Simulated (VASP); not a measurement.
# As2Se (I4_1/amd) in VASP: a series of runs, part 2 of 2

VASP 6.6.1.

### 4 Single point, PBE

This run uses another cell than the first one, of 148.71 Å³/atom.

Input file INCAR:

```
SYSTEM = As2Se
PREC = Accurate
ENCUT = 520
EDIFF = 1E-7
ISMEAR = 0
SIGMA = 0.1
LREAL = .False.
LASPH = .True.
NELM = 100
ALGO = Normal
ISIF = 2
LWAVE = .False.
LCHARG = .False.
GGA = PE
NBANDS = 25
```

Input file KPOINTS:

```
Automatic mesh
0
Gamma
  4 4 4
  0 0 0
```

Input file POSCAR:

```
As2Se
1.0
   -6.6696360575      6.6696360575      5.0145244408
    6.6696360575     -6.6696360575      5.0145244408
    6.6696360575      6.6696360575     -5.0145244408
As Se
4 2
Direct
    0.8750000000      0.1250000000      0.7500000000
    0.3750000000      0.1250000000      0.2500000000
    0.8750000000      0.6250000000      0.7500000000
    0.8750000000      0.1250000000      0.2500000000
    0.5000000000      0.5000000000      0.0000000000
    0.2500000000      0.7500000000      0.5000000000
```

Potentials or basis: VASP PAW PBE potentials, release 64 (As, Se).

The run is started by

```sh
$ cat potpaw_PBE.64/As/POTCAR potpaw_PBE.64/Se/POTCAR > POTCAR
$ mpirun -np 1 vasp_std > vasp.out
```

OUTCAR:

```text
SYSTEM = As2Se
   PREC = Accurate
   ENCUT = 520
   EDIFF = 1E-7
   ISMEAR = 0
   LREAL = .False.
   LASPH = .True.
   NELM = 100
   ISIF = 2
   GGA = PE

 ion  position               nearest neighbor table
   1  0.875  0.125  0.750-
   2  0.375  0.125  0.250-
   3  0.875  0.625  0.750-
   4  0.875  0.125  0.250-
   5  0.500  0.500  0.000-
   6  0.250  0.750  0.500-

  LATTYP: Found a body centered tetragonal cell.
 ALAT       =    13.3392721150
 C/A-ratio  =     0.7518437884

  Lattice vectors:

 A1 = (  -6.6696360575,   6.6696360575,   5.0145244408)
 A2 = (   6.6696360575,  -6.6696360575,   5.0145244408)
 A3 = (   6.6696360575,   6.6696360575,  -5.0145244408)

Analysis of symmetry for initial positions (statically):
=====================================================================
 Subroutine PRICEL returns:
 Original cell was already a primitive cell.
[... 164 lines left out ...]
  free energy    TOTEN  =        -3.01668681 eV

  energy without entropy =       -2.73698024  energy(sigma->0) =       -2.87683352

 E-fermi :  -4.2943     XC(G=0):  -3.6056

 val. band max:       -4.2961665891   @ k =  -0.2500   0.5000   0.2500
 cond. band min:      -4.2941198582   @ k =   0.2500   0.2500   0.0000
 fundamental gap:      0.0020467309
 Fermi energy:        -4.2943443399

 k-point     1 :       0.0000    0.0000    0.0000
  band No.  band energies     occupation
      1     -15.0600      2.00000
      2     -15.0594      2.00000
      3     -13.7505      2.00000
      4     -13.7307      2.00000
      5     -13.7307      2.00000
      6     -13.7132      2.00000
[... 353 lines left out ...]
     24      -4.1489      0.03976
     25       1.0057      0.00000

------------------------ aborting loop because EDIFF is reached ----------------------------------------

  FORCE on cell =-STRESS in cart. coord.  units (eV):
  Direction    XX          YY          ZZ          XY          YZ          ZX
  --------------------------------------------------------------------------------------
  -------------------------------------------------------------------------------------
  Total       -4.3102833     -4.3102833     -6.3281674      0.0000000     -0.0000000      0.0000000
  in kB       -7.7396689     -7.7396689    -11.3630397      0.0000000     -0.0000000      0.0000000
  external PRESSURE =      -8.9474592 kB  Pullay stress =       0.0000000 kB

 VOLUME and BASIS-vectors are now :
 -----------------------------------------------------------------------------
  energy-cutoff  :      520.00
  volume of cell :      892.27
      direct lattice vectors                 reciprocal lattice vectors
    -6.669636057  6.669636057  5.014524441     0.000000000  0.074966609  0.099710353
     6.669636057 -6.669636057  5.014524441     0.074966609  0.000000000  0.099710353
     6.669636057  6.669636057 -5.014524441     0.074966609  0.074966609  0.000000000

 POSITION                                       TOTAL-FORCE (eV/Angst)
 -----------------------------------------------------------------------------------
      0.00000     10.00445      1.25363         0.000000     -0.000000      0.000000
      0.00000      3.33482      1.25363         0.000000     -0.000000      0.000000
      3.33482      6.66964      3.76089         0.000000     -0.000000      0.000000
     -3.33482      6.66964      3.76089         0.000000     -0.000000      0.000000
      0.00000      0.00000      5.01452         0.000000      0.000000      0.000000
      6.66964      0.00000      2.50726        -0.000000     -0.000000     -0.000000
 -----------------------------------------------------------------------------------
    total drift:                               -0.000000      0.000000     -0.000000

  FREE ENERGIE OF THE ION-ELECTRON SYSTEM (eV)
  ---------------------------------------------------
  free  energy   TOTEN  =        -3.0166868083 eV

  energy  without entropy=       -2.7369802365  energy(sigma->0) =       -2.87683352
```

stdout:

```text
POSCAR found type information on POSCAR AsSe
 POSCAR found :  2 types and       6 ions
 scaLAPACK will be used
 LDA part: xc-table for (Slater+PW92), standard interpolation
 POSCAR, INCAR and KPOINTS ok, starting setup
 FFT: planning ... GRIDC
 FFT: planning ... GRID_SOFT
 FFT: planning ... GRID
 WAVECAR not read
 entering main loop
```

Wall time 6.1 min (1 thread of Intel Xeon 6975P-C (Granite Rapids), shared host); peak memory 1.1 GiB.

Results:

* Free energy: -3.0167 eV
* Pressure: -0.9 GPa
* Band gap on the k mesh: zero (bands 16 and 17 overlap by 0.01 eV)

Levels at points of the mesh, in eV from the Fermi level:
| k point | band 14 | band 15 | band 16 | band 17 | band 18 | band 19 |
| --- | --- | --- | --- | --- | --- | --- |
| (0.00, 0.00, 0.00) | -0.12 | -0.08 | -0.08 | 0.02 | 0.14 | 0.14 |
| (0.50, 0.00, 0.00) | -0.06 | -0.01 | 0.00 | 0.00 | 0.01 | 0.04 |
| (0.50, 0.50, 0.00) | -0.08 | -0.04 | -0.04 | 0.01 | 0.01 | 0.10 |
| (0.50, 0.50, 0.50) | -0.04 | 0.01 | 0.01 | 0.01 | 0.01 | 0.02 |

Caveat: the nearest neighbours stand farther apart than a usual bond; this functional lacks dispersion, which binds layers or chains, so the pressure and a relaxed spacing across them are unreliable.

### 5 Overview

```csv
task,level,cell,k mesh,cutoff (eV),gap on the mesh (eV),pressure (GPa)
relaxation of cell and atoms,PBE+D4,"relaxed from a = 5.653 Å, angles 102.7, 102.7, 124.0°, 6 atoms",8 × 8 × 8,600,none,-0.1
single point,PBE,"a = 5.653 Å, angles 102.7, 102.7, 124.0°, 6 atoms",8 × 8 × 8,520,none,0.0
single point,PBE,"a = 10.682 Å, angles 102.7, 102.7, 124.0°, 6 atoms",4 × 4 × 4,520,none,-0.9
```

Alike in all rows: potentials or basis VASP PAW PBE potentials, release 64 (As, Se); no spin polarisation; smearing gaussian 0.1 eV.

Caveats: the nearest neighbours stand farther apart than a usual bond (at least some runs); this functional lacks dispersion, which binds layers or chains, so the pressure and a relaxed spacing across them are unreliable (at least some runs).

Absolute energies hang on the potentials; compare differences alone.

The gap in the log of VASP goes by the Fermi energy; the results here count the filled bands.